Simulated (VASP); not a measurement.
Wanted: the native input for a VASP 6.6.1 run.

| Property | Result |
| --- | --- |
| Task | single point |
| Functional | PBEsol |
| Potentials or basis | VASP PAW PBE potentials, release 64 (In_d, As) |
| Cutoff | 500 eV |
| k mesh | 10 × 10 × 10 |
| Occupations | gaussian, width 0.15 eV |
| Spin | no spin polarisation |
| Dipole correction | no |
| Further INCAR settings | ALGO = Normal; EDIFF = 1e-06; NBANDS = 16 |

The structure of InAs lies in POSCAR:

```
InAs
1.0
    0.0000000000      3.0437329617      3.0437329617
    3.0437329617      0.0000000000      3.0437329617
    3.0437329617      3.0437329617      0.0000000000
In As
1 1
Direct
    0.0000000000      0.0000000000      0.0000000000
    0.7500000000      0.7500000000      0.7500000000
```

These files were run (other wordings do the same):

INCAR

```
PREC     = Accurate       # precision mode
ENCUT    = 500            # plane-wave cutoff, eV
EDIFF    = 1E-6           # SCF threshold, eV
ISMEAR   = 0              # smearing method
SIGMA    = 0.15           # smearing width, eV
LREAL    = F              # projectors in reciprocal space
LASPH    = T              # aspherical terms in the spheres
NELM     = 120            # most SCF steps
ALGO     = Normal         # electronic algorithm
ISIF     = 2              # what is computed and relaxed
LWAVE    = F              # write WAVECAR
LCHARG   = F              # write CHGCAR
GGA      = PS             # functional
NBANDS   = 16             # bands
GGA_COMPAT= F
```

KPOINTS

```
regular mesh
0
Gamma
  10 10 10
```

Potentials or basis: VASP PAW PBE potentials, release 64 (In_d, As).

Launch:

```bash
$ cat potpaw_PBE.64/In_d/POTCAR potpaw_PBE.64/As/POTCAR > POTCAR
$ mpirun -np 1 vasp_std > vasp.out
```

Results of the run:

```
Pressure               : 0.1 GPa
Band gap on the k mesh : zero (filled and empty bands touch)
```

Caveat: semilocal functionals underestimate gaps, and a narrow one can read as zero; the PAW data sets were made with another functional, which shifts forces and pressure a little; spin-orbit coupling is left out, which moves the levels of the heavy elements.

Run time: 15 s on 1 thread of Intel(R) Xeon(R) Platinum 8488C (Sapphire Rapids) (shared host), peak memory 0.19 GiB.
